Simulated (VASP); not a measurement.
# CsZn11S12 (a cell with a defect) in VASP: relaxation of the atoms with PBE

Aim: the relaxation of the atoms of CsZn11S12 (a cell with a defect) with PBE.

Everything below comes from runs of VASP 6.6.1. Logs are shortened: lines on timing, memory, paths and dates and some standing lists are left out, and cuts for length are marked.

## (1) The cell of the first run

The cell holds a defect, 24 atoms: a = 6.621 Å, b = 6.621 Å, c = 12.520 Å, α = 90.00°, β = 90.00°, γ = 120.00°.

## (2) Relaxation of the atoms, PBE

INCAR

```
PREC = Accurate ; ENCUT = 520
EDIFF = 1E-6 ; ISMEAR = -1
SIGMA = 0.01 ; LREAL = Auto
LASPH = True ; NELM = 100
ALGO = Normal ; ISIF = 2
LWAVE = False ; LCHARG = False
GGA = PE ; IBRION = 2
NSW = 60 ; EDIFFG = -0.03
NELECT = 214.0 ; LUSENCCL = False
```

KPOINTS

```
Automatic mesh
0
Gamma
  3 3 2
```

POSCAR

```
CsZn11S12
1.0
    5.7340500000      3.3105553110      0.0000000000
   -5.7340500000      3.3105553110      0.0000000000
    0.0000000000      0.0000000000     12.5200000000
Cs Zn S
1 11 12
Direct
    0.0000000000      0.0000000000      0.0000000000
    0.3333333333      0.6666666667      0.0000000000
    0.6666666667      0.3333333333      0.0000000000
    0.0000000000      0.0000000000      0.5000000000
    0.3333333333      0.6666666667      0.5000000000
    0.6666666667      0.3333333333      0.5000000000
    0.3333333333      0.3333333334      0.2500000000
    0.6666666667      0.0000000000      0.2500000000
    0.0000000000      0.6666666667      0.2500000000
    0.3333333333      1.0000000000      0.7500000000
    0.6666666667      0.6666666666      0.7500000000
    0.0000000000      0.3333333333      0.7500000000
    0.0000000000      0.0000000000      0.1875000000
    0.3333333333      0.6666666667      0.1875000000
    0.6666666667      0.3333333333      0.1875000000
    0.0000000000      0.0000000000      0.6875000000
    0.3333333333      0.6666666667      0.6875000000
    0.6666666667      0.3333333333      0.6875000000
    0.3333333333      0.3333333334      0.4375000000
    0.6666666667      0.0000000000      0.4375000000
    0.0000000000      0.6666666667      0.4375000000
    0.3333333333      1.0000000000      0.9375000000
    0.6666666667      0.6666666666      0.9375000000
    0.0000000000      0.3333333333      0.9375000000
```

Potentials or basis: VASP PAW PBE potentials, release 64 (Cs_sv, Zn, S).

Run with:

```bash
cat potpaw_PBE.64/Cs_sv/POTCAR potpaw_PBE.64/Zn/POTCAR potpaw_PBE.64/S/POTCAR > POTCAR
mpirun -np 1 vasp_std > vasp.out
```

OUTCAR:

```text
PREC = Accurate
   ENCUT = 520
   EDIFF = 1E-6
   ISMEAR = -1
   LREAL = Auto
   LASPH = True
   NELM = 100
   ISIF = 2
   GGA = PE
   IBRION = 2
   NSW = 60
   EDIFFG = -0.03
   NELECT = 214.0

 ion  position               nearest neighbor table
   1  0.000  0.000  0.000-  22 2.34  24 2.34  23 2.34  13 2.35
   2  0.333  0.667  0.000-  22 2.34  24 2.34  23 2.34  14 2.35
   3  0.667  0.333  0.000-  24 2.34  23 2.34  22 2.34  15 2.35
   4  0.000  0.000  0.500-  20 2.34  21 2.34  19 2.34  16 2.35
   5  0.333  0.667  0.500-  21 2.34  19 2.34  20 2.34  17 2.35
   6  0.667  0.333  0.500-  20 2.34  21 2.34  19 2.34  18 2.35
[... 16 lines left out ...]
  23  0.667  0.667  0.938-   3 2.34   1 2.34   2 2.34  11 2.35
  24  0.000  0.333  0.938-   1 2.34   3 2.34   2 2.34  12 2.35

  LATTYP: Found a hexagonal cell.
 ALAT       =     6.6211106221
 C/A-ratio  =     1.8909214352

  Lattice vectors:

 A1 = (   5.7340500000,   3.3105553110,   0.0000000000)
 A2 = (  -5.7340500000,   3.3105553110,   0.0000000000)
 A3 = (   0.0000000000,   0.0000000000,  12.5200000000)

Analysis of symmetry for initial positions (statically):
=====================================================================
 Subroutine PRICEL returns:
 Original cell was already a primitive cell.

 Routine SETGRP: Setting up the symmetry group for a
 hexagonal supercell.

 Subroutine GETGRP returns: Found  6 space group operations
 (whereof  6 operations were pure point group operations)
 out of a pool of 24 trial point group operations.

The static configuration has the point symmetry C_3v.

Analysis of symmetry for dynamics (positions and initial velocities):
=====================================================================
 Subroutine PRICEL returns:
 Original cell was already a primitive cell.

 Routine SETGRP: Setting up the symmetry group for a
 hexagonal supercell.

 Subroutine GETGRP returns: Found  6 space group operations
 (whereof  6 operations were pure point group operations)
 out of a pool of 24 trial point group operations.

The dynamic configuration has the point symmetry C_3v.

 Subroutine INISYM returns: Found  6 space group operations
 (whereof  6 operations are pure point group operations),
 and found     1 'primitive' translations

[... 136 lines left out ...]
   IALGO  =     38    algorithm
   IMIX   =      4    mixing-type and parameters
     AMIX     =   0.40;   BMIX     =  1.00
     AMIX_MAG =   1.60;   BMIX_MAG =  1.00
  volume/ion in A,a.u.               =      19.81       133.65
  Fermi-wavevector in a.u.,A,eV,Ry     =   1.254721  2.371079 21.419993  1.574325
  Thomas-Fermi vector in A             =   2.388512
   LORBIT       =      0    0 simple, 1 ext, 2 COOP (PROOUT), +10 PAW based schemes
   GGA     = PE    functional components
   LHFCALC =     F    Hartree Fock is set to
   AEXX    =    0.0000 exact exchange contribution
   IVDW    =     0    specifies the selected vdW correction
   LEPSILON=     F    determine dielectric tensor
   LRPA    =     F    only Hartree local field effects (RPA)
 conjugate gradient relaxation of ions
 non-spin polarized calculation
  energy-cutoff  :      520.00
  volume of cell :      475.33
 maximum number of plane-waves:     12850
 NGX is ok and might be reduce to    50

--------------------------------------- Ionic step        1  -------------------------------------------

 number of electron     213.9999955 magnetization

 Free energy of the ion-electron system (eV)
  ---------------------------------------------------
  ext. energy  EPLUGINS =         0.00000000
  ---------------------------------------------------
  free energy    TOTEN  =       -67.35140312 eV

  energy without entropy =      -67.35140312  energy(sigma->0) =      -67.35140312

------------------------ aborting loop because EDIFF is reached ----------------------------------------

  FORCE on cell =-STRESS in cart. coord.  units (eV):
  Direction    XX          YY          ZZ          XY          YZ          ZX
  --------------------------------------------------------------------------------------
  -------------------------------------------------------------------------------------
  Total       40.0646003     40.0646003     39.2585824      0.0000000     -0.0000000      0.0000000
  in kB      135.0438307    135.0438307    132.3270247      0.0000000     -0.0000000      0.0000000
  external PRESSURE =     134.1382287 kB  Pullay stress =       0.0000000 kB
[... 155 lines left out ...]
  FREE ENERGIE OF THE ION-ELECTRON SYSTEM (eV)
  ---------------------------------------------------
  free  energy   TOTEN  =       -75.0701399953 eV

  energy  without entropy=      -75.0701399953  energy(sigma->0) =      -75.07014000

[... ionic steps 4 to 25 ...]

--------------------------------------- Ionic step       26  -------------------------------------------

 number of electron     213.9999954 magnetization

------------------------ aborting loop because EDIFF is reached ----------------------------------------
[... 111 lines left out ...]
--------------------------------------- Ionic step       28  -------------------------------------------

 number of electron     213.9999960 magnetization

 Free energy of the ion-electron system (eV)
  ---------------------------------------------------
  ext. energy  EPLUGINS =         0.00000000
  ---------------------------------------------------
  free energy    TOTEN  =       -76.23380045 eV

  energy without entropy =      -76.23380045  energy(sigma->0) =      -76.23380045

 E-fermi :   3.7623     XC(G=0):  -9.7872

 val. band max:        3.5408324366   @ k =   0.0000   0.0000   0.0000
 cond. band min:       4.5472969372   @ k =   0.0000   0.0000   0.0000
 fundamental gap:      1.0064645005
 Fermi energy:         3.7622521984

 k-point     1 :       0.0000    0.0000    0.0000
  band No.  band energies     occupation
      1     -17.3358      2.00000
      2     -10.9614      2.00000
      3     -10.5185      2.00000
      4     -10.3069      2.00000
      5      -9.9543      2.00000
      6      -9.9376      2.00000
[... 721 lines left out ...]
    118       7.4580      0.00000
    119       7.4580      0.00000
 [bands above 119 left out]

------------------------ aborting loop because EDIFF is reached ----------------------------------------

  FORCE on cell =-STRESS in cart. coord.  units (eV):
  Direction    XX          YY          ZZ          XY          YZ          ZX
  --------------------------------------------------------------------------------------
  -------------------------------------------------------------------------------------
  Total       25.5460484     25.5460484     24.5699548      0.0000000     -0.0000000      0.0000000
  in kB       86.1068425     86.1068425     82.8167705      0.0000000     -0.0000000      0.0000000
  external PRESSURE =      85.0101519 kB  Pullay stress =       0.0000000 kB
[... 39 lines left out ...]
  FREE ENERGIE OF THE ION-ELECTRON SYSTEM (eV)
  ---------------------------------------------------
  free  energy   TOTEN  =       -76.2338004465 eV

  energy  without entropy=      -76.2338004465  energy(sigma->0) =      -76.23380045

 reached required accuracy - stopping structural energy minimisation
```

Run time: 42 min. Hardware: 1 × NVIDIA H100 80GB with 1 thread of AMD EPYC 7R13 (Zen 3), shared host; peak memory 1.6 GiB.

What came out:

```yaml
Free_energy: -76.2338 eV
Energy_gained_by_relaxing: 370.1 meV/atom
Ionic_steps: 28
Largest_force_after_relaxing: 0.023 eV/Å
```

Forces on the atoms (eV/Å):
```
Cs   0.000  0.000  0.006
Zn   0.000  0.000 -0.023
Zn   0.000  0.000 -0.023
Zn   0.000  0.000 -0.003
Zn   0.000  0.000  0.005
Zn   0.000  0.000  0.005
Zn   0.000  0.004  0.020
Zn  -0.003 -0.002  0.020
Zn   0.003 -0.002  0.020
Zn  -0.002 -0.001 -0.012
Zn   0.000  0.002 -0.012
Zn   0.002 -0.001 -0.012
S    0.000  0.000 -0.003
S    0.000  0.000  0.011
S    0.000  0.000  0.011
S    0.000  0.000  0.004
S    0.000  0.000  0.004
S    0.000  0.000  0.004
S    0.000 -0.006 -0.001
S    0.005  0.003 -0.001
S   -0.005  0.003 -0.001
S    0.003  0.002 -0.006
S    0.000 -0.004 -0.006
S   -0.003  0.002 -0.006
```

Step by step:
| step | energy change (eV) | largest force (eV/Å) | pressure (GPa) |
| --- | --- | --- | --- |
| 1 | 0.0000 | 8.1382 | 13.41 |
| 2 | -7.1617 | 1.8470 | 10.75 |
| 3 | -7.7187 | 1.0338 | 10.56 |
| 4 | -7.9127 | 1.2242 | 10.49 |
| 5 | -7.9413 | 1.1364 | 10.51 |
| 6 | -7.9446 | 1.0915 | 10.51 |
| 7 | -8.3076 | 0.4891 | 9.97 |
| 8 | -8.3404 | 0.5863 | 9.83 |
| 9 | -8.4256 | 0.3461 | 9.65 |
| 10 | -8.4346 | 0.3303 | 9.59 |
| 11 | -8.4875 | 0.2866 | 9.62 |
| 12 | -8.5202 | 0.3243 | 9.70 |
| 13 | -8.5696 | 0.3353 | 9.60 |
| 14 | -8.6324 | 0.3926 | 9.34 |
| 15 | -8.6670 | 0.3676 | 9.22 |
| 16 | -8.7319 | 0.3992 | 8.87 |
| 17 | -8.7374 | 0.4267 | 8.71 |
| 18 | -8.7882 | 0.3126 | 8.64 |
| 19 | -8.8165 | 0.2962 | 8.56 |
| 20 | -8.8454 | 0.2209 | 8.52 |
| 21 | -8.8629 | 0.2882 | 8.48 |
| 22 | -8.8763 | 0.0987 | 8.49 |
| 23 | -8.8764 | 0.0982 | 8.50 |
| 24 | -8.8792 | 0.0781 | 8.49 |
| 25 | -8.8806 | 0.0520 | 8.49 |
| 26 | -8.8818 | 0.0306 | 8.50 |
| 27 | -8.8819 | 0.0402 | 8.50 |
| 28 | -8.8824 | 0.0231 | 8.50 |

Final structure:
```
Cs Zn S
1.0
     5.73405    3.31056    0.00000
    -5.73405    3.31056    0.00000
     0.00000    0.00000   12.52000
Cs Zn S
1 11 12
Cartesian
  -5.7340 3.3106 12.0615
  -1.9113 3.3106 0.1213
  1.9113 3.3106 0.1213
  -5.7340 3.3106 6.4029
  -1.9113 3.3106 6.2385
  1.9113 3.3106 6.2385
  0.0000 2.1923 3.2092
  3.8354 2.2144 3.2092
  -3.8354 2.2144 3.2092
  2.0115 1.1614 9.4300
  0.0000 4.2984 9.4300
  -2.0115 1.1614 9.4300
  -5.7340 3.3106 2.6084
  -1.9113 3.3106 2.4325
  1.9113 3.3106 2.4325
  -5.7340 3.3106 8.7597
  -1.9113 3.3106 8.4993
  1.9113 3.3106 8.4993
  0.0000 2.1915 5.5399
  3.8361 2.2148 5.5399
  -3.8361 2.2148 5.5399
  2.9163 1.6838 11.4723
  0.0000 3.2536 11.4723
  -2.9163 1.6838 11.4723
```

Caveat: the cell carries a net charge on a neutralising background, which shifts energy and pressure; the cell is charged against a uniform background, so pressure and absolute levels hang on convention; spin-orbit coupling is left out, which moves the levels of the heavy elements.
